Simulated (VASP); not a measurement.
# Mg11Zn13O24 (P1) in VASP: single point with PBE

Aim: the single point of Mg11Zn13O24 with PBE.

Everything below comes from runs of VASP 6.6.1. Logs are shortened: lines on timing, memory, paths and dates and some standing lists are left out, and cuts for length are marked.

## (1) The cell of the first run

The typed cell holds 96 atoms: a = 9.758 Å, b = 11.278 Å, c = 10.315 Å, α = 90.00°, β = 90.00°, γ = 90.00°.

## (2) Single point, PBE

File INCAR:

```
SYSTEM = Mg11Zn13O24
ALGO = Normal ; EDIFF = 1E-6
ENCUT = 520 ; GGA = PE
ISIF = 2 ; ISMEAR = -1
LASPH = .True. ; LCHARG = .False.
LREAL = Auto ; LWAVE = .False.
NBANDS = 376 ; NELM = 60
PREC = Accurate ; SIGMA = 0.05
```

File KPOINTS:

```
k-points
0
Gamma
  1 1 1
  0 0 0
```

File POSCAR:

```
Mg11Zn13O24
1.0
    9.7584700000      0.0000000000      0.0000000000
    0.0000000000     11.2781910000      0.0000000000
    0.0000000000      0.0000000000     10.3149880000
Mg Zn O
22 26 48
Direct
    0.1648990000      0.0829800000      0.2463960000
    0.0000910000      0.3337620000      0.2489930000
    0.0009660000      0.3313530000      0.7460680000
    0.4995680000      0.0844530000      0.7469020000
    0.1652760000      0.5827990000      0.7449810000
    0.0015180000      0.8320550000      0.7452160000
    0.8324780000      0.0825340000      0.2475290000
    0.6652120000      0.3330500000      0.2472870000
    0.4983600000      0.5853640000      0.2481930000
    0.8337370000      0.5847360000      0.7451080000
    0.9998640000      0.1665240000      0.9971710000
    0.3306730000      0.1672860000      0.4974170000
    0.3338420000      0.1664480000      0.9979850000
    0.9992330000      0.6664770000      0.4945870000
    0.6652840000      0.1665130000      0.9960590000
    0.4997020000      0.4181090000      0.5009420000
    0.4975510000      0.4180910000      0.9963980000
    0.3289350000      0.6676770000      0.9963040000
    0.8350760000      0.4190800000      0.9971980000
    0.6673640000      0.6683350000      0.9961070000
    0.4985610000      0.9184330000      0.9965570000
    0.8341300000      0.9149310000      0.9958320000
    0.1683230000      0.0819660000      0.7500620000
    0.5015330000      0.0839460000      0.2495950000
    0.3351650000      0.3343340000      0.2475310000
    0.3313340000      0.3334110000      0.7490990000
    0.1685180000      0.5835140000      0.2481820000
    0.9983840000      0.8330850000      0.2480950000
    0.8329470000      0.0825640000      0.7505080000
    0.6675310000      0.3347900000      0.7520190000
    0.4992310000      0.5847290000      0.7515840000
    0.3323500000      0.8333980000      0.2473110000
    0.3339580000      0.8341090000      0.7471630000
    0.8301190000      0.5814890000      0.2487120000
    0.6674500000      0.8328580000      0.2470580000
    0.6646640000      0.8338930000      0.7489030000
    0.9995740000      0.1644100000      0.4998960000
    0.1680200000      0.4158950000      0.4971070000
    0.1648040000      0.4168380000      0.9972060000
    0.9988910000      0.6654580000      0.9982850000
    0.6680450000      0.1680900000      0.5001390000
    0.3347740000      0.6675120000      0.4989740000
    0.1660810000      0.9183200000      0.4968820000
    0.1654120000      0.9144750000      0.9967400000
    0.8312020000      0.4147490000      0.4999420000
    0.6640570000      0.6672710000      0.4987970000
    0.5003450000      0.9167000000      0.4974230000
    0.8320160000      0.9181170000      0.4996460000
    0.9988080000      0.1672730000      0.1891520000
    0.0004720000      0.1642790000      0.6921200000
    0.3330770000      0.1663770000      0.1906810000
    0.3328420000      0.1671400000      0.6893660000
    0.1668510000      0.4168610000      0.1901420000
    0.1660950000      0.4163130000      0.6891640000
    0.9988180000      0.6654180000      0.1919650000
    0.0000110000      0.6665380000      0.6858370000
    0.6668780000      0.1667310000      0.1883890000
    0.6673660000      0.1680760000      0.6927750000
    0.5003570000      0.4188160000      0.1891980000
    0.4998110000      0.4173600000      0.6929970000
    0.3325220000      0.6677050000      0.1877700000
    0.3328860000      0.6669250000      0.6914150000
    0.1652040000      0.9160640000      0.1894600000
    0.1674080000      0.9168810000      0.6888650000
    0.8330870000      0.4156670000      0.1891660000
    0.8340910000      0.4167920000      0.6924560000
    0.6657950000      0.6666400000      0.1881980000
    0.6654070000      0.6672710000      0.6913020000
    0.4996650000      0.9171640000      0.1891560000
    0.4998140000      0.9179360000      0.6898570000
    0.8332610000      0.9165100000      0.1877510000
    0.8330580000      0.9162130000      0.6919500000
    0.1658290000      0.0837340000      0.4377100000
    0.1668190000      0.0826040000      0.9426780000
    0.9993760000      0.3323590000      0.4416640000
    0.9990170000      0.3325870000      0.9384130000
    0.4998240000      0.0843980000      0.4428530000
    0.4991900000      0.0841640000      0.9379240000
    0.3347410000      0.3335920000      0.4402660000
    0.3319800000      0.3329400000      0.9409270000
    0.1674750000      0.5834030000      0.4408640000
    0.1647020000      0.5827600000      0.9370040000
    0.9987280000      0.8341520000      0.4409370000
    0.9998200000      0.8315150000      0.9369910000
    0.8324000000      0.0836240000      0.4394730000
    0.8329600000      0.0826250000      0.9429550000
    0.6647170000      0.3336910000      0.4394430000
    0.6664360000      0.3347660000      0.9444230000
    0.4993680000      0.5834320000      0.4394790000
    0.4983520000      0.5853720000      0.9436470000
    0.3329880000      0.8338240000      0.4396280000
    0.3329660000      0.8337170000      0.9392680000
    0.8311810000      0.5822860000      0.4417690000
    0.8323290000      0.5843030000      0.9369680000
    0.6667210000      0.8334780000      0.4395040000
    0.6653630000      0.8346220000      0.9407630000
```

Potentials or basis: VASP PAW PBE potentials, release 64 (Mg, Zn, O).

Started as:

```
$ cat potpaw_PBE.64/Mg/POTCAR potpaw_PBE.64/Zn/POTCAR potpaw_PBE.64/O/POTCAR > POTCAR
$ mpirun -np 1 vasp_gam > vasp.out
```

OUTCAR:

```text
SYSTEM = Mg11Zn13O24
   EDIFF = 1E-6
   ENCUT = 520
   GGA = PE
   ISIF = 2
   ISMEAR = -1
   LASPH = .True.
   LREAL = Auto
   NELM = 60
   PREC = Accurate

 ion  position               nearest neighbor table
   1  0.165  0.083  0.246-  49 1.97  63 1.97  73 1.97  51 1.98  11 3.18  43 3.18  13 3.19  12 3.20
                            44 3.20  37 3.21   7 3.24  28 3.25   2 3.25  32 3.25  24 3.29  25 3.29
   2  0.000  0.334  0.249-  65 1.97  53 1.97  49 1.98  75 1.99  38 3.18  39 3.19  45 3.20  19 3.20
                            11 3.21  37 3.22  34 3.25   1 3.25  27 3.26   8 3.27  25 3.27   7 3.27
   3  0.001  0.331  0.746-  54 1.96  50 1.96  66 1.97  76 1.98  37 3.16  45 3.17  38 3.19  11 3.19
                            39 3.19  19 3.21  26 3.22  29 3.25  23 3.25  30 3.25   5 3.26  10 3.29
   4  0.500  0.084  0.747-  52 1.97  70 1.97  58 1.97  78 1.97  41 3.17  15 3.17  21 3.18  13 3.19
                            47 3.19  12 3.20  23 3.23  26 3.25  36 3.25  33 3.25  29 3.25  30 3.27
   5  0.165  0.583  0.745-  54 1.96  56 1.97  62 1.97  82 1.98  38 3.18  42 3.18  14 3.19  18 3.19
                            39 3.21  40 3.21   6 3.23  10 3.24  26 3.25   3 3.26  31 3.26  33 3.28
   6  0.002  0.832  0.745-  56 1.96  64 1.97  72 1.98  84 1.98  43 3.18  48 3.18  44 3.19  14 3.19
                            22 3.20  40 3.22   5 3.23  10 3.23  33 3.24  23 3.26  29 3.27  36 3.29
   7  0.832  0.083  0.248-  57 1.97  71 1.97  49 1.98  85 1.98  48 3.19  11 3.20  15 3.21  37 3.21
                            41 3.21  22 3.21  24 3.23  35 3.24   1 3.24  28 3.25   8 3.26   2 3.27
   8  0.665  0.333  0.247-  59 1.97  57 1.97  65 1.98  87 1.98  15 3.20  41 3.20  45 3.20  17 3.21
                            19 3.22  25 3.22  16 3.22  34 3.23  24 3.23   7 3.26   2 3.27   9 3.28
   9  0.498  0.585  0.248-  61 1.97  67 1.97  89 1.97  59 1.97  42 3.18  46 3.19  17 3.21  18 3.22
[... 17 lines left out ...]
  18  0.329  0.668  0.996-  92 1.96  82 1.96  90 1.97  61 1.98  31 3.16  27 3.18  33 3.18   5 3.19
                            32 3.19  44 3.21   9 3.22  40 3.22  39 3.25  17 3.26  21 3.28  20 3.30
  19  0.835  0.419  0.997-  94 1.96  76 1.97  88 1.98  65 1.98  30 3.16  34 3.18  10 3.20   2 3.20
                            40 3.21   3 3.21   8 3.22  39 3.22  20 3.25  11 3.27  17 3.29  15 3.30
  20  0.667  0.668  0.996-  96 1.96  94 1.97  90 1.97  67 1.98  31 3.15  36 3.16  35 3.18  10 3.20
                            34 3.20   9 3.22  22 3.22  40 3.24  19 3.25  21 3.27  17 3.27  18 3.30
  21  0.499  0.918  0.997-  78 1.96  92 1.97  96 1.97  69 1.99  36 3.17  33 3.18   4 3.18  32 3.20
                            24 3.21  35 3.21  13 3.23  15 3.24  44 3.25  20 3.27  22 3.27  18 3.28
  22  0.834  0.915  0.996-  96 1.96  84 1.97  86 1.97  71 1.98  29 3.16  36 3.17  28 3.19  35 3.20
                             6 3.20   7 3.21  20 3.22  44 3.23  40 3.24  11 3.27  21 3.27  15 3.28
  23  0.168  0.082  0.750-  64 1.97  52 1.97  50 1.98  74 1.99  13 3.17  11 3.18  12 3.20   4 3.23
                             3 3.25   6 3.26
  24  0.502  0.084  0.250-  57 1.97  69 1.98  51 1.98  77 1.99  12 3.19  15 3.20  13 3.21  21 3.21
                             7 3.23   8 3.23   1 3.29
  25  0.335  0.334  0.248-  59 1.97  53 1.98  51 1.98  79 1.99  17 3.18  12 3.19  13 3.20  16 3.21
                             8 3.22   9 3.25   2 3.27   1 3.29
  26  0.331  0.333  0.749-  54 1.96  52 1.97  80 1.98  60 1.98  17 3.17  13 3.18  16 3.19  12 3.20
                             3 3.22   5 3.25   4 3.25
  27  0.169  0.584  0.248-  61 1.96  53 1.97  55 1.98  81 1.99  14 3.17  18 3.18   9 3.22   2 3.26

  28  0.998  0.833  0.248-  71 1.97  63 1.97  55 1.98  83 1.99  14 3.16  22 3.19   7 3.25   1 3.25
[... 9 lines left out ...]
  33  0.334  0.834  0.747-  70 1.97  64 1.97  62 1.97  92 1.98  21 3.18  18 3.18   6 3.24   4 3.25
                             5 3.28
  34  0.830  0.581  0.249-  65 1.97  67 1.97  55 1.99  93 1.99  14 3.17  19 3.18  20 3.20   8 3.23
                             9 3.24   2 3.25
  35  0.667  0.833  0.247-  71 1.97  67 1.97  95 1.99  69 1.99  20 3.18  22 3.20  21 3.21   9 3.24
                             7 3.24
  36  0.665  0.834  0.749-  70 1.96  68 1.97  72 1.98  96 1.98  20 3.16  22 3.17  21 3.17   4 3.25
                            10 3.26   6 3.29
  37  1.000  0.164  0.500-  73 1.97  85 1.97  50 1.98  75 1.99   3 3.16   1 3.21   7 3.21   2 3.22
                            12 3.23
  38  0.168  0.416  0.497-  79 1.96  81 1.98  75 1.98  54 1.98   5 3.18   2 3.18   3 3.19  12 3.22
                            16 3.24  14 3.27
  39  0.165  0.417  0.997-  82 1.97  76 1.97  80 1.97  53 1.99   3 3.19   2 3.19   5 3.21  19 3.22
                            17 3.25  11 3.25  18 3.25  13 3.27
[... 349 lines left out ...]
   NSW    =      0    number of steps for IOM
   IBRION =     -1    ionic relax: 0-MD 1-quasi-New 2-CG
   NFREE  =      0    steps in history (QN), initial steepest desc. (CG)
   ISIF   =      2    stress and relaxation
   ISYM   =      2    0-nonsym 1-usesym 2-fastsym
   POTIM  = 0.5000    time-step for ionic-motion
   TEBEG  =    0.0;   TEEND  =   0.0 temperature during run
   PSTRESS=    0.0 pullay stress
   NELECT =     644.0000    total number of electrons
   NUPDOWN=      -1.0000    fix difference up-down
   EMIN   =  10.00;   EMAX   =-10.00  energy-range for DOS
   EFERMI =   0.00;   METHOD = LEGACY
   ISMEAR =    -1;   SIGMA  =   0.05  broadening in eV -4-tet -1-fermi 0-gaus
   EFERMI_NEDOS =   21; number of points for ismear=-14 and -15
   IALGO  =     38    algorithm
   IMIX   =      4    mixing-type and parameters
     AMIX     =   0.40;   BMIX     =  1.00
     AMIX_MAG =   1.60;   BMIX_MAG =  1.00
  volume/ion in A,a.u.               =      11.83        79.80
  Fermi-wavevector in a.u.,A,eV,Ry     =   1.355211  2.560977 24.988406  1.836596
  Thomas-Fermi vector in A             =   2.482317
   LORBIT       =      0    0 simple, 1 ext, 2 COOP (PROOUT), +10 PAW based schemes
   GGA     = PE    functional components
   LHFCALC =     F    Hartree Fock is set to
   AEXX    =    0.0000 exact exchange contribution
   IVDW    =     0    specifies the selected vdW correction
   LEPSILON=     F    determine dielectric tensor
   LRPA    =     F    only Hartree local field effects (RPA)
 non-spin polarized calculation
  energy-cutoff  :      520.00
  volume of cell :     1135.25
 maximum number of plane-waves:     15284
 NGX is ok and might be reduce to    80
   NGX = 37   NGY = 41   NGZ = 39

 number of electron     644.0000002 magnetization

 Free energy of the ion-electron system (eV)
  ---------------------------------------------------
  ext. energy  EPLUGINS =         0.00000000
  ---------------------------------------------------
  free energy    TOTEN  =      -490.08349346 eV

  energy without entropy =     -490.08349339  energy(sigma->0) =     -490.08349342

 E-fermi :   2.2760     XC(G=0): -10.3792

 val. band max:        1.3556460494   @ k =   0.0000   0.0000   0.0000
 cond. band min:       3.1679995433   @ k =   0.0000   0.0000   0.0000
 fundamental gap:      1.8123534939
 Fermi energy:         2.2760347343

 k-point     1 :       0.0000    0.0000    0.0000
  band No.  band energies     occupation
      1     -16.1238      2.00000
      2     -15.8453      2.00000
      3     -15.8424      2.00000
      4     -15.7879      2.00000
      5     -15.7847      2.00000
      6     -15.7347      2.00000
[... 326 lines left out ...]
    333       6.9363      0.00000
    334       6.9871      0.00000
 [bands above 334 left out]

------------------------ aborting loop because EDIFF is reached ----------------------------------------

  FORCE on cell =-STRESS in cart. coord.  units (eV):
  Direction    XX          YY          ZZ          XY          YZ          ZX
  --------------------------------------------------------------------------------------
  -------------------------------------------------------------------------------------
  Total       39.4272891     35.7110910     35.4303593     -0.1319504     -0.1311778      0.0198547
  in kB       55.6439045     50.3992178     50.0030200     -0.1862221     -0.1851318      0.0280210
  external PRESSURE =      52.0153808 kB  Pullay stress =       0.0000000 kB

 VOLUME and BASIS-vectors are now :
 -----------------------------------------------------------------------------
  energy-cutoff  :      520.00
  volume of cell :     1135.25
      direct lattice vectors                 reciprocal lattice vectors
     9.758470000  0.000000000  0.000000000     0.102475081  0.000000000  0.000000000
     0.000000000 11.278191000  0.000000000     0.000000000  0.088666702  0.000000000
     0.000000000  0.000000000 10.314988000     0.000000000  0.000000000  0.096946308

 POSITION                                       TOTAL-FORCE (eV/Angst)
 -----------------------------------------------------------------------------------
      1.60916      0.93586      2.54157        -0.000479      0.009309     -0.011507
      0.00089      3.76423      2.56836        -0.002596     -0.002999     -0.006194
      0.00943      3.73706      7.69568        -0.003935      0.013031     -0.000191
      4.87502      0.95248      7.70429         0.000798      0.002885     -0.014037
      1.61284      6.57292      7.68447         0.001676      0.011688     -0.004562
      0.01481      9.38408      7.68689        -0.005514      0.011314     -0.008834
[... 88 lines left out ...]
      6.50618      9.40012      4.53348         0.009269     -0.015835     -0.007569
      6.49292      9.41303      9.70396         0.007404      0.015951      0.251283
 -----------------------------------------------------------------------------------
    total drift:                               -0.006446      0.001687     -0.025218

  FREE ENERGIE OF THE ION-ELECTRON SYSTEM (eV)
  ---------------------------------------------------
  free  energy   TOTEN  =      -490.0834934578 eV

  energy  without entropy=     -490.0834933886  energy(sigma->0) =     -490.08349342
```

Run time: 18 min. Hardware: 1 thread of AMD EPYC 7R13 (Zen 3), shared host; peak memory 1 GiB.

What came out:

```
Free energy            : -490.0835 eV
Pressure               : 5.2 GPa
Largest force          : 0.309 eV/Å
Band gap on the k mesh : 1.81 eV
```

Forces on the atoms (eV/Å):
```
Mg   0.000  0.009 -0.012
Mg  -0.003 -0.003 -0.006
Mg  -0.004  0.013  0.000
Mg   0.001  0.003 -0.014
Mg   0.002  0.012 -0.005
Mg  -0.006  0.011 -0.009
Mg   0.005  0.010 -0.010
Mg   0.003  0.009 -0.014
Mg   0.004 -0.001 -0.019
Mg   0.000  0.004 -0.003
Mg  -0.006 -0.002  0.001
Mg   0.007 -0.015 -0.004
Mg  -0.006 -0.007  0.006
Mg  -0.003 -0.007 -0.004
Mg   0.006 -0.005  0.008
Mg  -0.002 -0.010 -0.016
Mg   0.008 -0.011  0.013
Mg   0.012 -0.012 -0.003
Mg  -0.011 -0.023 -0.008
Mg  -0.010 -0.017  0.003
Mg   0.002 -0.015  0.004
Mg  -0.005 -0.002  0.004
Zn   0.012  0.008  0.003
Zn  -0.009 -0.006 -0.009
Zn   0.002 -0.020 -0.005
Zn   0.010 -0.014 -0.013
Zn  -0.004 -0.007 -0.005
Zn   0.001 -0.007  0.004
Zn  -0.008 -0.003  0.008
Zn   0.002 -0.011  0.002
Zn   0.002 -0.022 -0.005
Zn   0.008 -0.001 -0.007
Zn  -0.006 -0.010  0.001
Zn  -0.005 -0.005 -0.007
Zn  -0.009  0.000 -0.014
Zn   0.019 -0.002  0.003
Zn   0.007  0.027 -0.018
Zn  -0.008  0.015 -0.007
Zn  -0.004 -0.003 -0.004
Zn  -0.003  0.012 -0.001
Zn  -0.021  0.004 -0.007
Zn  -0.024  0.005 -0.007
Zn  -0.001 -0.002 -0.007
Zn  -0.006  0.021  0.006
Zn   0.006  0.020 -0.009
Zn   0.021  0.003 -0.007
Zn  -0.007  0.021 -0.001
Zn   0.004 -0.003 -0.003
O   -0.001 -0.013  0.010
O    0.000  0.238  0.083
O   -0.202 -0.120 -0.146
O    0.199 -0.118 -0.156
O   -0.208 -0.128  0.081
O   -0.209  0.114  0.158
O   -0.011 -0.006  0.016
O   -0.001 -0.020  0.010
O    0.204  0.117 -0.076
O   -0.204 -0.112  0.089
O    0.206  0.121 -0.074
O   -0.002  0.009 -0.226
O    0.207 -0.124 -0.156
O   -0.215 -0.127  0.086
O    0.003  0.248  0.076
O   -0.209 -0.133  0.080
O    0.010 -0.251 -0.071
O    0.204  0.111  0.157
O   -0.199 -0.121 -0.155
O    0.213 -0.125  0.082
O   -0.001  0.012 -0.233
O    0.000  0.257  0.077
O   -0.001  0.250 -0.165
O    0.203 -0.135  0.089
O    0.214  0.136 -0.164
O   -0.001  0.244  0.172
O   -0.003 -0.006 -0.222
O   -0.202 -0.118 -0.072
O   -0.201  0.139  0.092
O    0.000  0.015  0.008
O    0.203 -0.115  0.156
O    0.211 -0.112  0.165
O   -0.204  0.130  0.085
O    0.207  0.121 -0.154
O    0.000 -0.248  0.082
O   -0.207  0.108 -0.153
O   -0.001 -0.004 -0.250
O    0.002  0.012  0.239
O   -0.205  0.130 -0.164
O   -0.001  0.020  0.244
O   -0.001 -0.259 -0.169
O    0.002  0.017  0.246
O   -0.003 -0.004 -0.001
O    0.213 -0.113  0.167
O    0.207  0.118  0.085
O   -0.204 -0.114 -0.074
O    0.009 -0.016 -0.008
O    0.007  0.016  0.251
```

Stress tensor (GPa, compression positive):
```
 5.56 -0.02  0.00
-0.02  5.04 -0.02
 0.00 -0.02  5.00
```

Caveat: the k points lie up to 0.64 Å⁻¹ apart. A k mesh can miss the band edges.
